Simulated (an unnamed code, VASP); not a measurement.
Two plane-wave programs on HC12

```xyz
26
Lattice="4.8893 0.0000 0.0000 -2.4446 6.7739 0.0000 0.0000 0.0000 22.7684" Properties=species:S:1:pos:R:3 pbc="T T T"
C     1.2223    2.0604    4.0000
C     0.0000    5.4473    4.0000
C     3.6669    2.0604    4.0000
C     2.4446    5.4473    4.0000
C     0.0000    2.2089    4.6899
C    -1.2223    5.5958    4.6899
C     2.4446    2.2089    4.6899
C     1.2223    5.5958    4.6899
C     0.0000    2.5015    6.0706
C    -1.2223    5.8884    6.0706
C     2.4446    2.5015    6.0706
C     1.2223    5.8884    6.0706
C     1.2223    2.6576    6.7406
C     0.0000    6.0446    6.7406
C     3.6669    2.6576    6.7406
C     2.4446    6.0446    6.7406
C     1.2223    3.0017    8.1764
C     0.0000    6.3887    8.1764
C     3.6669    3.0017    8.1764
C     2.4446    6.3887    8.1764
C     0.0000    3.1526    8.7684
C    -1.2223    6.5396    8.7684
C     2.4446    3.1526    8.7684
C     1.2223    6.5396    8.7684
H    -0.9085    5.6700    9.8584
H    -1.5361    7.4092    9.8584
```

Alike in both runs: task single point; functional LDA; k mesh 6 × 4 × 1; occupations gaussian, width 0.05 eV; no spin polarisation.

|  | VASP | unnamed code |
| --- | --- | --- |
| version | VASP 6.6.1 | unnamed code |
| potentials or method | VASP PAW LDA potentials, release 64 (C, H) | scalar-relativistic, plane waves, PAW |
| plane-wave cutoff (eV) | 520 | 420 |
| valence electrons in the cell | 98 | 98 |

The unnamed code gave:

```
gap on the k mesh at the Fermi level (eV)  : none
rms of the force components (eV/Å)         : 1.632
work function, face that differs most (eV) : 5.53
```

**Question.** Estimate VASP's values.

**Answer.** gap on the k mesh at the Fermi level (eV): none; rms of the force components (eV/Å): 1.628; work function, face that differs most (eV): 5.53.

The unnamed code warns that its potentials were made for another functional, while VASP's fit it. LDA's correlation is that of Perdew and Zunger in VASP and of Perdew and Wang (1992) in the unnamed code. Atom by atom the forces differ by 0.022 eV/Å (rms over components). A gap of «none» marks a metal or a gap that the smearing closes.

Time and hardware:

- unnamed code: 84 s of wall time on 2 threads of an Arm Neoverse N1, started by `dft run input.yaml --threads 2 --pin off --max-ram 6144MiB --backend cpu --events-out ev --progress --plain --runs-dir out`.

Each run was timed once on a shared host, so it is rough. A run may also have computed things that aren't shown. The unnamed code was a development build.
